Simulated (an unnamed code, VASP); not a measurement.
One calculation of MgSi2N, two programs

The input INCAR:

```
SYSTEM = MgSi2N
PREC     = Accurate       ! precision mode
ENCUT    = 600            ! plane-wave cutoff, eV
EDIFF    = 1E-6           ! SCF threshold, eV
ISMEAR   = 0              ! smearing method
SIGMA    = 0.1            ! smearing width, eV
LREAL    = .FALSE.        ! projectors in reciprocal space
LASPH    = .TRUE.         ! aspherical terms in the spheres
NELM     = 150            ! most SCF steps
ALGO     = Normal         ! electronic algorithm
ISIF     = 3              ! what is computed and relaxed
LWAVE    = .FALSE.        ! write WAVECAR
LCHARG   = .FALSE.        ! write CHGCAR
ISPIN    = 2              ! spin polarisation
MAGMOM   = 0 0 0 1        ! initial moments
LORBIT   = 11             ! projections on sites
GGA      = PE             ! functional
IBRION   = 2              ! ionic algorithm
NSW      = 90             ! ionic steps
EDIFFG   = -0.04          ! ionic threshold
```

The input KPOINTS:

```
regular mesh
0
G
  6 6 4
  0 0 0
```

Contents of POSCAR:

```
MgSi2N
1.0
    3.7051413800      0.0000000000      0.0000000000
   -1.8525706900      3.2087465600      0.0000000000
    0.0000000000      0.0000000000      5.1379431000
Mg Si N
1 2 1
Direct
    0.0000000000      0.0000000000      0.0000000000
    0.3333333300      0.6666666700      0.0000000000
    0.6666666700      0.3333333300      0.0000000000
    0.0000000000      0.0000000000      0.5000000000
```

Input for the unnamed code:

```yaml
crystal:
  lattice:
    - [3.70514138, 0.0, 0.0]
    - [-1.85257069, 3.20874656, 0.0]
    - [0.0, 0.0, 5.1379431]
  atoms:
    - { symbol: Mg, position: [0.0, 0.0, 0.0] }
    - { symbol: Si, position: [0.33333333, 0.66666667, 0.0] }
    - { symbol: Si, position: [0.66666667, 0.33333333, 0.0] }
    - { symbol: "N", position: [0.0, 0.0, 0.5], spin: 1.0 }
basis:
  ecutwfc: 420
kpoints:
  mp_grid: { grid: [6, 6, 4] }
hamiltonian:
  xc: pbe
scf:
  occupations: { method: gaussian, width: 0.1 }
  lower_state_search: "off"
output:
  forces: true
  stress: true
  eigenvalues: true
  populations: true
magnetization:
  spin_polarized: true
relax:
  adjacent_minimum: "off"
  f_tol: 0.04
  max_steps: 70
  cell: { stress_tol: 0.4 }
```

Alike in both runs: task relaxation of cell and atoms; functional PBE; k mesh 6 × 6 × 4; occupations gaussian, width 0.1 eV; collinear spin.

|  | VASP | unnamed code |
| --- | --- | --- |
| version | VASP 6.6.1 | unnamed code |
| potentials or method | VASP PAW PBE potentials, release 64 (Mg, Si, N), cutoff 600 eV | scalar-relativistic, plane waves, PAW |
| valence electrons in the cell | 15 | 23 |

```csv
,VASP,unnamed code,unnamed code less VASP
"gap on the k mesh at the Fermi level, each at its own relaxed structure (eV)",none,none,-
net moment per atom (μB),0.00,0.00,0.000
relaxed volume (Å³/atom),18.02,18.20,+0.174
relaxed length of the cell vector where the two differ most in proportion (Å),4.658,4.680,+0.0225
```

A gap of «none» marks a metal or a gap that the smearing closes. VASP's potentials hold 15 valence electrons a cell and the unnamed code's 23, so a difference there can come from the potentials and not from the codes. The unnamed code's warnings: seeded moment not kept.

Noted on VASP's run: the volume moved by over 15 %.

Cost of the runs:

- unnamed code: 95 s of wall time on 1 thread of an AMD EPYC (Zen 3), started by `dft run input.yaml --threads 1 --pin off --max-ram 2560MiB --backend cpu --events-out ev --progress --plain --runs-dir out`.

Each run was timed once on a shared host, so it is rough. The unnamed code's time covers its whole relaxation, of 14 steps. The unnamed code was a development build.
